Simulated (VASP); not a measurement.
# In2S (F-43m) in VASP: single point with PBE

Aim: the single point of In2S with PBE.

All numbers are computed with VASP 6.6.1; they aren't measurements. Logs are shortened: lines on timing, memory, paths and dates and some standing lists are left out, and cuts for length are marked.

**1. The cell of the first run**

Symmetry: F-43m, No. 216, cubic system. The conventional cell has a = 10.197 Å, b = 10.197 Å, c = 10.197 Å, α = 90.00°, β = 90.00°, γ = 90.00°. Within 3.4 Å of In (site symmetry 3m) lie 1 S at 2.56 Å and 3 In at 3.02 Å. S (site symmetry -43m) has 4 In at 2.56 Å within 3.4 Å. Within 5.5 Å of S (site symmetry -43m) lie 12 In at 4.18 Å and 6 S at 5.10 Å.

The cell was generated, and may not be a known phase.

**2. Single point, PBE**

File INCAR:

```
SYSTEM = In2S
PREC = Accurate
ENCUT = 500
EDIFF = 1E-6
ISMEAR = 0
SIGMA = 0.15
LREAL = .False.
LASPH = .True.
NELM = 120
ALGO = Normal
ISIF = 2
LWAVE = .False.
LCHARG = .True.
GGA = PE
LELF = .True.
LVHAR = .True.
NBANDS = 41
GGA_COMPAT = .False.
```

File KPOINTS:

```
Automatic mesh
0
Gamma
  3 3 3
  0 0 0
```

File POSCAR:

```
In2S
1.0
    0.0000000000      5.0984688447      5.0984688447
    5.0984688447      0.0000000000      5.0984688447
    5.0984688447      5.0984688447      0.0000000000
In S
4 2
Direct
    0.1048639564      0.1048639564      0.1048639564
    0.1048639564      0.1048639564      0.6854081307
    0.1048639564      0.6854081307      0.1048639564
    0.6854081307      0.1048639564      0.1048639564
    0.2500000000      0.2500000000      0.2500000000
    0.7500000000      0.7500000000      0.7500000000
```

Potentials or basis: VASP PAW PBE potentials, release 64 (In_d, S).

The run is started by

```console
$ cat potpaw_PBE.64/In_d/POTCAR potpaw_PBE.64/S/POTCAR > POTCAR
$ mpirun -np 1 vasp_std > vasp.out
```

OUTCAR:

```text
SYSTEM = In2S
   PREC = Accurate
   ENCUT = 500
   EDIFF = 1E-6
   ISMEAR = 0
   LREAL = .False.
   LASPH = .True.
   NELM = 120
   ISIF = 2
   GGA = PE

 ion  position               nearest neighbor table
   1  0.105  0.105  0.105-   5 2.56   3 3.02   4 3.02   2 3.02
   2  0.105  0.105  0.685-   5 2.56   3 3.02   4 3.02   1 3.02
   3  0.105  0.685  0.105-   5 2.56   2 3.02   4 3.02   1 3.02
   4  0.685  0.105  0.105-   5 2.56   2 3.02   3 3.02   1 3.02
   5  0.250  0.250  0.250-   2 2.56   3 2.56   4 2.56   1 2.56
   6  0.750  0.750  0.750-

  LATTYP: Found a face centered cubic cell.
 ALAT       =    10.1969376894

  Lattice vectors:

 A1 = (   0.0000000000,   5.0984688447,   5.0984688447)
 A2 = (   5.0984688447,   0.0000000000,   5.0984688447)
 A3 = (   5.0984688447,   5.0984688447,   0.0000000000)

Analysis of symmetry for initial positions (statically):
=====================================================================
 Subroutine PRICEL returns:
 Original cell was already a primitive cell.

 Routine SETGRP: Setting up the symmetry group for a
 face centered cubic supercell.

 Subroutine GETGRP returns: Found 24 space group operations
 (whereof 24 operations were pure point group operations)
 out of a pool of 48 trial point group operations.

The static configuration has the point symmetry T_d .

Analysis of symmetry for dynamics (positions and initial velocities):
=====================================================================
 Subroutine PRICEL returns:
 Original cell was already a primitive cell.

 Routine SETGRP: Setting up the symmetry group for a
 face centered cubic supercell.

 Subroutine GETGRP returns: Found 24 space group operations
 (whereof 24 operations were pure point group operations)
 out of a pool of 48 trial point group operations.

The dynamic configuration has the point symmetry T_d .

 Subroutine INISYM returns: Found 24 space group operations
 (whereof 24 operations are pure point group operations),
 and found     1 'primitive' translations

----------------------------------------------------------------------------------------

                                     Primitive cell

  volume of cell :     265.0631

  direct lattice vectors                    reciprocal lattice vectors
     0.000000000  5.098468845  5.098468845    -0.098068658  0.098068658  0.098068658
     5.098468845  0.000000000  5.098468845     0.098068658 -0.098068658  0.098068658
     5.098468845  5.098468845  0.000000000     0.098068658  0.098068658 -0.098068658

  length of vectors
     7.210323788  7.210323788  7.210323788     0.169859899  0.169859899  0.169859899

  position of ions in fractional coordinates (direct lattice)
     0.104863956  0.104863956  0.104863956
     0.104863956  0.104863956  0.685408131
     0.104863956  0.685408131  0.104863956
     0.685408131  0.104863956  0.104863956
     0.250000000  0.250000000  0.250000000
     0.750000000  0.750000000  0.750000000

  ion indices of the primitive-cell ions
   primitive index   ion index
                 1           1
                 2           2
                 3           3
                 4           4
                 5           5
                 6           6

----------------------------------------------------------------------------------------

 KPOINTS: Automatic mesh

Automatic generation of k-mesh.
 Grid dimensions read from file:
 generate k-points for:    3    3    3

 Generating k-lattice:

  Cartesian coordinates                     Fractional coordinates (reciprocal lattice)
    -0.032689553  0.032689553  0.032689553     0.333333333  0.000000000  0.000000000
     0.032689553 -0.032689553  0.032689553     0.000000000  0.333333333  0.000000000
     0.032689553  0.032689553 -0.032689553     0.000000000  0.000000000  0.333333333

  Length of vectors
     0.056619966  0.056619966  0.056619966

  Shift w.r.t. Gamma in fractional coordinates (k-lattice)
     0.000000000  0.000000000  0.000000000

 Subroutine IBZKPT returns following result:
 ===========================================

 Found      4 irreducible k-points:

 Following reciprocal coordinates:
            Coordinates               Weight
  0.000000  0.000000  0.000000      1.000000
  0.333333  0.000000  0.000000      8.000000
  0.333333  0.333333  0.000000      6.000000
 -0.333333  0.333333  0.000000     12.000000
   k-points           NKPTS =      4   k-points in BZ     NKDIM =      4   number of bands    NBANDS=     41
   number of dos      NEDOS =    301   number of ions     NIONS =      6
   total plane-waves  NPLWV = 157464
   dimension x,y,z NGX =    54 NGY =   54 NGZ =   54
   dimension x,y,z NGXF=   108 NGYF=  108 NGZF=  108
   ions per type =               4   2
   NGX,Y,Z   is equivalent  to a cutoff of  12.45, 12.45, 12.45 a.u.
   NGXF,Y,Z  is equivalent  to a cutoff of  24.90, 24.90, 24.90 a.u.
 SYSTEM =  In2S
   PREC   = accura    normal or accurate (medium, high low for compatibility)
   ISTART =      0    job   : 0-new  1-cont  2-samecut
   ICHARG =      2    charge: 1-file 2-atom 10-const
   ISPIN  =      1    spin polarized calculation?
   LNONCOLLINEAR =      F non collinear calculations
   LSORBIT =      F    spin-orbit coupling
   LASPH  =      T    aspherical Exc in radial PAW
   ENCUT  =  500.0 eV  36.75 Ry    6.06 a.u.  13.15 13.15 13.15*2*pi/ulx,y,z
   NELM   =    120;   NELMIN=  2; NELMDL= -5     # of ELM steps
   EDIFF  = 0.1E-05   stopping-criterion for ELM
   LREAL  =      F    real-space projection
   EDIFFG = 0.1E-04   stopping-criterion for IOM
   NSW    =      0    number of steps for IOM
   IBRION =     -1    ionic relax: 0-MD 1-quasi-New 2-CG
   NFREE  =      0    steps in history (QN), initial steepest desc. (CG)
   ISIF   =      2    stress and relaxation
   ISYM   =      2    0-nonsym 1-usesym 2-fastsym
   POTIM  = 0.5000    time-step for ionic-motion
   TEBEG  =    0.0;   TEEND  =   0.0 temperature during run
   PSTRESS=    0.0 pullay stress
   NELECT =      64.0000    total number of electrons
   NUPDOWN=      -1.0000    fix difference up-down
   EMIN   =  10.00;   EMAX   =-10.00  energy-range for DOS
   EFERMI =   0.00;   METHOD = LEGACY
   ISMEAR =     0;   SIGMA  =   0.15  broadening in eV -4-tet -1-fermi 0-gaus
   EFERMI_NEDOS =   21; number of points for ismear=-14 and -15
   IALGO  =     38    algorithm
   IMIX   =      4    mixing-type and parameters
     AMIX     =   0.40;   BMIX     =  1.00
     AMIX_MAG =   1.60;   BMIX_MAG =  1.00
  volume/ion in A,a.u.               =      44.18       298.12
  Fermi-wavevector in a.u.,A,eV,Ry     =   1.019417  1.926418 14.139314  1.039210
  Thomas-Fermi vector in A             =   2.152929
   LORBIT       =      0    0 simple, 1 ext, 2 COOP (PROOUT), +10 PAW based schemes
   GGA     = PE    functional components
   LHFCALC =     F    Hartree Fock is set to
   AEXX    =    0.0000 exact exchange contribution
   IVDW    =     0    specifies the selected vdW correction
   LEPSILON=     F    determine dielectric tensor
   LRPA    =     F    only Hartree local field effects (RPA)
 non-spin polarized calculation
 Gauss-broadening in eV      SIGMA  =   0.15
  energy-cutoff  :      500.00
  volume of cell :      265.06
 maximum number of plane-waves:      6748
 NGX is ok and might be reduce to    54

 number of electron      64.0000014 magnetization

 Free energy of the ion-electron system (eV)
  ---------------------------------------------------
  ext. energy  EPLUGINS =         0.00000000
  ---------------------------------------------------
  free energy    TOTEN  =       -16.43682720 eV

  energy without entropy =      -16.43681790  energy(sigma->0) =      -16.43682255

 E-fermi :   2.0061     XC(G=0):  -6.9583

 val. band max:        1.5532550575   @ k =  -0.3333   0.3333   0.0000
 cond. band min:       2.4106881181   @ k =   0.0000   0.0000   0.0000
 fundamental gap:      0.8574330606
 Fermi energy:         2.0061475196

 k-point     1 :       0.0000    0.0000    0.0000
  band No.  band energies     occupation
      1     -13.9372      2.00000
      2     -13.3439      2.00000
      3     -13.3439      2.00000
      4     -13.3439      2.00000
      5     -13.3185      2.00000
      6     -13.3185      2.00000
[... 33 lines left out ...]
     40       6.9447      0.00000
     41       6.9448      0.00000

 k-point     2 :       0.3333    0.0000    0.0000
  band No.  band energies     occupation
      1     -13.8325      2.00000
      2     -13.3542      2.00000
      3     -13.3310      2.00000
      4     -13.3309      2.00000
      5     -13.3047      2.00000
      6     -13.3047      2.00000
[... 33 lines left out ...]
     40       5.6940      0.00000
     41       6.1380      0.00000

 k-point     3 :       0.3333    0.3333    0.0000
  band No.  band energies     occupation
      1     -13.7821      2.00000
      2     -13.3973      2.00000
      3     -13.3148      2.00000
      4     -13.3139      2.00000
      5     -13.3139      2.00000
      6     -13.2998      2.00000
[... 33 lines left out ...]
     40       6.1695      0.00000
     41       6.1697      0.00000

 k-point     4 :      -0.3333    0.3333    0.0000
  band No.  band energies     occupation
      1     -13.7129      2.00000
      2     -13.4473      2.00000
      3     -13.3183      2.00000
      4     -13.3093      2.00000
      5     -13.3087      2.00000
      6     -13.3019      2.00000
[... 33 lines left out ...]
     40       5.4589      0.00000
     41       6.3482      0.00000

------------------------ aborting loop because EDIFF is reached ----------------------------------------

  FORCE on cell =-STRESS in cart. coord.  units (eV):
  Direction    XX          YY          ZZ          XY          YZ          ZX
  --------------------------------------------------------------------------------------
  -------------------------------------------------------------------------------------
  Total        0.7426643      0.7426643      0.7426643     -0.0000000      0.0000000     -0.0000000
  in kB        4.4890439      4.4890439      4.4890439     -0.0000000      0.0000000     -0.0000000
  external PRESSURE =       4.4890439 kB  Pullay stress =       0.0000000 kB

 VOLUME and BASIS-vectors are now :
 -----------------------------------------------------------------------------
  energy-cutoff  :      500.00
  volume of cell :      265.06
      direct lattice vectors                 reciprocal lattice vectors
     0.000000000  5.098468845  5.098468845    -0.098068658  0.098068658  0.098068658
     5.098468845  0.000000000  5.098468845     0.098068658 -0.098068658  0.098068658
     5.098468845  5.098468845  0.000000000     0.098068658  0.098068658 -0.098068658

 POSITION                                       TOTAL-FORCE (eV/Angst)
 -----------------------------------------------------------------------------------
      1.06929      1.06929      1.06929        -0.002712     -0.002712     -0.002712
      4.02918      4.02918      1.06929         0.002712      0.002712     -0.002712
      4.02918      1.06929      4.02918         0.002712     -0.002712      0.002712
      1.06929      4.02918      4.02918        -0.002712      0.002712      0.002712
      2.54923      2.54923      2.54923         0.000000      0.000000      0.000000
      7.64770      7.64770      7.64770         0.000000      0.000000      0.000000
 -----------------------------------------------------------------------------------
    total drift:                               -0.000001     -0.000001     -0.000001

  FREE ENERGIE OF THE ION-ELECTRON SYSTEM (eV)
  ---------------------------------------------------
  free  energy   TOTEN  =       -16.4368272038 eV

  energy  without entropy=      -16.4368178975  energy(sigma->0) =      -16.43682255
```

Run time: 89 s. Hardware: 1 thread of Intel Xeon 8481C, shared host; peak memory 0.4 GiB.

Results:

```
Free energy            : -16.4368 eV
Pressure               : 0.4 GPa
Largest force          : 0.005 eV/Å
Band gap on the k mesh : 0.86 eV (least direct gap 1.06 eV)
```

Forces in eV/Å, atoms in the order of the input:
```
In  -0.003 -0.003 -0.003
In   0.003  0.003 -0.003
In   0.003 -0.003  0.003
In  -0.003  0.003  0.003
S    0.000  0.000  0.000
S    0.000  0.000  0.000
```

Levels at points of the mesh, in eV from the valence-band top:
```
           k point  band 29  band 30  band 31  band 32  band 33  band 34  band 35  band 36
(0.00, 0.00, 0.00)    -2.26    -0.20    -0.20    -0.20     0.86     0.86     0.96     2.92
```

Caveat: spin-orbit coupling is left out, which moves the levels of the heavy elements; an odd mesh through Γ misses points on the zone boundary, where band edges can lie.
